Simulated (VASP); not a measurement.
# HfC (Fm-3m) in VASP: single point with LDA

Aim: the single point of HfC with LDA.

All numbers are computed with VASP 6.6.1; they aren't measurements. Logs are shortened: lines on timing, memory, paths and dates and some standing lists are left out, and cuts for length are marked.

## (1) The cell of the first run

The structure is cubic, space group Fm-3m (No. 225). The conventional cell has a = 4.650 Å, b = 4.650 Å, c = 4.650 Å, α = 90.00°, β = 90.00°, γ = 90.00°. Hf (site symmetry m-3m) has 6 C at 2.33 Å within 3.1 Å. Within 3.1 Å of C (site symmetry m-3m) lie 6 Hf at 2.33 Å.

## (2) Single point, LDA

File POSCAR:

```
HfC
1.0
    0.0000000000      2.3250000000      2.3250000000
    2.3250000000      0.0000000000      2.3250000000
    2.3250000000      2.3250000000      0.0000000000
Hf C
1 1
Direct
    0.5000000000      0.5000000000      0.5000000000
    0.0000000000      0.0000000000      0.0000000000
```

File INCAR.step1:

```
SYSTEM = HfC
PREC     = Accurate       ! precision mode
ENCUT    = 520            ! plane-wave cutoff, eV
EDIFF    = 1E-6           ! SCF threshold, eV
ISMEAR   = -1             ! smearing method
SIGMA    = 0.03           ! smearing width, eV
LREAL    = .FALSE.        ! projectors in reciprocal space
LASPH    = .TRUE.         ! aspherical terms in the spheres
NELM     = 120            ! most SCF steps
ALGO     = Normal         ! electronic algorithm
ISIF     = 2              ! what is computed and relaxed
LWAVE    = .FALSE.        ! write WAVECAR
LCHARG   = .TRUE.         ! write CHGCAR
LMAXMIX  = 4              ! l up to which the mixer works
GGA      = CA             ! functional
NBANDS   = 14             ! bands
GGA_COMPAT= .FALSE.      
NEDOS    = 2001           ! points of the DOS
LORBIT   = 11             ! projections on sites
```

File KPOINTS.step1:

```
Automatic mesh
0
G
  14 14 14
  0 0 0
```

File INCAR.step2:

```
SYSTEM = HfC
PREC     = Accurate       ! precision mode
ENCUT    = 520            ! plane-wave cutoff, eV
EDIFF    = 1E-6           ! SCF threshold, eV
ISMEAR   = -5             ! smearing method
SIGMA    = 0.03           ! smearing width, eV
LREAL    = .FALSE.        ! projectors in reciprocal space
LASPH    = .TRUE.         ! aspherical terms in the spheres
NELM     = 120            ! most SCF steps
ALGO     = Normal         ! electronic algorithm
ISIF     = 2              ! what is computed and relaxed
LWAVE    = .FALSE.        ! write WAVECAR
LCHARG   = .FALSE.        ! write CHGCAR
LMAXMIX  = 4              ! l up to which the mixer works
GGA      = CA             ! functional
LORBIT   = 10             ! projections on sites
NEDOS    = 2001           ! points of the DOS
ICHARG   = 11             ! starting density
GGA_COMPAT= .FALSE.
```

File KPOINTS.step2:

```
Automatic mesh
0
G
  21 21 21
  0 0 0
```

Potentials or basis: VASP PAW LDA potentials, release 64 (Hf_pv, C).

The run is started by

```console
> cat potpaw_LDA.64/Hf_pv/POTCAR potpaw_LDA.64/C/POTCAR > POTCAR
> cp INCAR.step1 INCAR
> cp KPOINTS.step1 KPOINTS
> mpirun -np 1 vasp_std > vasp.out
> cp INCAR.step2 INCAR
> cp KPOINTS.step2 KPOINTS
> mpirun -np 1 vasp_std > vasp.out
```

OUTCAR:

```text
SYSTEM = HfC
   PREC = Accurate
   ENCUT = 520
   EDIFF = 1E-6
   ISMEAR = -5
   LREAL = .FALSE.
   LASPH = .TRUE.
   NELM = 120
   ISIF = 2
   GGA = CA
   LORBIT = 10
   ICHARG = 11

 ion  position               nearest neighbor table
   1  0.500  0.500  0.500-   2 2.33   2 2.33   2 2.33   2 2.33   2 2.33   2 2.33
   2  0.000  0.000  0.000-   1 2.33   1 2.33   1 2.33   1 2.33   1 2.33   1 2.33

  LATTYP: Found a face centered cubic cell.
 ALAT       =     4.6500000000

  Lattice vectors:

 A1 = (   0.0000000000,   2.3250000000,   2.3250000000)
 A2 = (   2.3250000000,   0.0000000000,   2.3250000000)
 A3 = (   2.3250000000,   2.3250000000,   0.0000000000)

Analysis of symmetry for initial positions (statically):
=====================================================================
 Subroutine PRICEL returns:
 Original cell was already a primitive cell.

 Routine SETGRP: Setting up the symmetry group for a
 face centered cubic supercell.

 Subroutine GETGRP returns: Found 48 space group operations
 (whereof 48 operations were pure point group operations)
 out of a pool of 48 trial point group operations.

The static configuration has the point symmetry O_h .

Analysis of symmetry for dynamics (positions and initial velocities):
=====================================================================
 Subroutine PRICEL returns:
 Original cell was already a primitive cell.

 Routine SETGRP: Setting up the symmetry group for a
 face centered cubic supercell.

 Subroutine GETGRP returns: Found 48 space group operations
 (whereof 48 operations were pure point group operations)
 out of a pool of 48 trial point group operations.

The dynamic configuration has the point symmetry O_h .

 Subroutine INISYM returns: Found 48 space group operations
 (whereof 48 operations are pure point group operations),
 and found     1 'primitive' translations

----------------------------------------------------------------------------------------

                                     Primitive cell

  volume of cell :      25.1362

  direct lattice vectors                    reciprocal lattice vectors
     0.000000000  2.325000000  2.325000000    -0.215053763  0.215053763  0.215053763
     2.325000000  0.000000000  2.325000000     0.215053763 -0.215053763  0.215053763
     2.325000000  2.325000000  0.000000000     0.215053763  0.215053763 -0.215053763

  length of vectors
[... 98 lines left out ...]
   EFERMI =   0.00;   METHOD = LEGACY
   ISMEAR =    -5;   SIGMA  =   0.03  broadening in eV -4-tet -1-fermi 0-gaus
   EFERMI_NEDOS =   21; number of points for ismear=-14 and -15
   IALGO  =     38    algorithm
   IMIX   =      4    mixing-type and parameters
     AMIX     =   0.40;   BMIX     =  1.00
     AMIX_MAG =   1.60;   BMIX_MAG =  1.00
  volume/ion in A,a.u.               =      12.57        84.81
  Fermi-wavevector in a.u.,A,eV,Ry     =   1.346949  2.545365 24.684672  1.814272
  Thomas-Fermi vector in A             =   2.474740
   LORBIT       =     10    0 simple, 1 ext, 2 COOP (PROOUT), +10 PAW based schemes
   GGA     = CA    functional components
   LHFCALC =     F    Hartree Fock is set to
   AEXX    =    0.0000 exact exchange contribution
   IVDW    =     0    specifies the selected vdW correction
   LEPSILON=     F    determine dielectric tensor
   LRPA    =     F    only Hartree local field effects (RPA)
 non-spin polarized calculation
 Fermi weights with tetrahedron method with Bloechl corrections
  energy-cutoff  :      520.00
  volume of cell :       25.14
 maximum number of plane-waves:       688

 number of electron      14.0000000 magnetization

 Free energy of the ion-electron system (eV)
  ---------------------------------------------------
  ext. energy  EPLUGINS =         0.00000000
  ---------------------------------------------------
  free energy    TOTEN  =       -22.85101194 eV

  energy without entropy =      -22.85101194  energy(sigma->0) =      -22.85101194

 E-fermi :   5.8609     XC(G=0): -12.4882

 val. band max:        5.8773941777   @ k =  -0.0476   0.0476   0.0000
 cond. band min:       5.8224703844   @ k =   0.4762   0.4286   0.0000
 fundamental gap:     -0.0549237933
 Fermi energy:         5.8609482661

 k-point     1 :       0.0000    0.0000    0.0000
  band No.  band energies     occupation
      1     -23.5523      2.00000
      2     -23.5523      2.00000
      3     -23.5523      2.00000
      4      -6.2966      2.00000
      5       6.8717      0.00000
      6       6.8717      0.00000
      7       6.8717      0.00000
      8       7.1485      0.00000
      9       7.1485      0.00000
     10       7.1485      0.00000
     11       9.1701      0.00000
[... 309 lines left out ...]
 k-point    24 :      -0.3810    0.0476    0.0000
  band No.  band energies     occupation
      1     -24.1733      2.00000
      2     -23.6328      2.00000
      3     -23.6122      2.00000
      4      -3.2022      2.00000
      5       0.5831      2.00000
      6       3.0330      2.00000
      7       3.1508      2.00000
      8      10.0431      0.00000
      9      10.2401      0.00000
     10      10.9493      0.00000
     11      14.0444      0.00000

 [... further k-points ...]

------------------------ aborting loop because EDIFF is reached ----------------------------------------

  FORCE on cell =-STRESS in cart. coord.  units (eV):
  Direction    XX          YY          ZZ          XY          YZ          ZX
  --------------------------------------------------------------------------------------
  -------------------------------------------------------------------------------------
  Total       -1.8206830     -1.8206830     -1.8206830      0.0000000      0.0000000      0.0000000
  in kB     -116.0502422   -116.0502422   -116.0502422      0.0000000      0.0000000      0.0000000
  external PRESSURE =    -116.0502422 kB  Pullay stress =       0.0000000 kB

 VOLUME and BASIS-vectors are now :
 -----------------------------------------------------------------------------
  energy-cutoff  :      520.00
  volume of cell :       25.14
      direct lattice vectors                 reciprocal lattice vectors
     0.000000000  2.325000000  2.325000000    -0.215053763  0.215053763  0.215053763
     2.325000000  0.000000000  2.325000000     0.215053763 -0.215053763  0.215053763
     2.325000000  2.325000000  0.000000000     0.215053763  0.215053763 -0.215053763

 POSITION                                       TOTAL-FORCE (eV/Angst)
 -----------------------------------------------------------------------------------
      2.32500      2.32500      2.32500        -0.000000     -0.000000     -0.000000
      0.00000      0.00000      0.00000         0.000000      0.000000      0.000000
 -----------------------------------------------------------------------------------
    total drift:                                0.000000     -0.000000      0.000000

  FREE ENERGIE OF THE ION-ELECTRON SYSTEM (eV)
  ---------------------------------------------------
  free  energy   TOTEN  =       -22.8510119393 eV

  energy  without entropy=      -22.8510119393  energy(sigma->0) =      -22.85101194

 total charge

# of ion       s       p       d       tot
------------------------------------------
    1        0.313   6.625   1.696   8.634
    2        0.864   1.509   0.000   2.373
--------------------------------------------------
tot          1.177   8.134   1.696  11.007
```

OUTCAR.step1:

```text
SYSTEM = HfC
   PREC = Accurate
   ENCUT = 520
   EDIFF = 1E-6
   ISMEAR = -1
   LREAL = .FALSE.
   LASPH = .TRUE.
   NELM = 120
   ISIF = 2
   GGA = CA
   LORBIT = 11

 ion  position               nearest neighbor table
[... 627 lines left out ...]

  FREE ENERGIE OF THE ION-ELECTRON SYSTEM (eV)
  ---------------------------------------------------
  free  energy   TOTEN  =       -22.8509847520 eV

  energy  without entropy=      -22.8500021188  energy(sigma->0) =      -22.85049344

 total charge

# of ion       s       p       d       tot
------------------------------------------
    1        0.313   6.625   1.697   8.635
    2        0.864   1.508   0.000   2.372
--------------------------------------------------
tot          1.176   8.133   1.697  11.007
```

OSZICAR.step1:

```text
N       E                     dE             d eps       ncg     rms          rms(c)
DAV:   1     0.222975186528E+02    0.22298E+02   -0.76868E+03  2912   0.973E+02
DAV:   2    -0.244257263552E+02   -0.46723E+02   -0.43623E+02  3830   0.203E+02
DAV:   3    -0.260268420768E+02   -0.16011E+01   -0.15952E+01  3488   0.270E+01
DAV:   4    -0.260344447052E+02   -0.76026E-02   -0.76022E-02  3468   0.229E+00
DAV:   5    -0.260344928647E+02   -0.48159E-04   -0.48158E-04  3544   0.164E-01    0.582E+01
DAV:   6    -0.229673731179E+02    0.30671E+01   -0.12529E+01  3260   0.183E+01    0.414E+01
DAV:   7    -0.228762915713E+02    0.91082E-01   -0.65765E-01  3670   0.533E+00    0.252E+01
DAV:   8    -0.228604164178E+02    0.15875E-01   -0.11294E-01  3518   0.223E+00    0.663E+00
DAV:   9    -0.228514565132E+02    0.89599E-02   -0.34419E-02  3272   0.975E-01    0.209E+00
DAV:  10    -0.228509886436E+02    0.46787E-03   -0.19605E-03  3638   0.314E-01    0.836E-02
DAV:  11    -0.228509850121E+02    0.36314E-05   -0.99258E-05  3416   0.803E-02    0.631E-02
DAV:  12    -0.228509847520E+02    0.26017E-06   -0.16965E-06  3372   0.106E-02
   1 F= -.22850985E+02 E0= -.22850493E+02  d E =-.982633E-03
```

Wall time 58 s (1 thread of Intel Xeon 8481C, shared host); peak memory 0.2 GiB.

Results:

* Valence electrons inside the program's atomic spheres: Hf 8.63; C 2.37

Levels at points of the mesh, in eV from the Fermi level:
```csv
k point,band 3,band 4,band 5,band 6,band 7,band 8,band 9,band 10,band 11
"(0.00, 0.00, 0.00)",-29.41,-12.16,1.01,1.01,1.01,1.29,1.29,1.29,3.31
```

Caveat: spin-orbit coupling is left out, which moves the levels of the heavy elements.
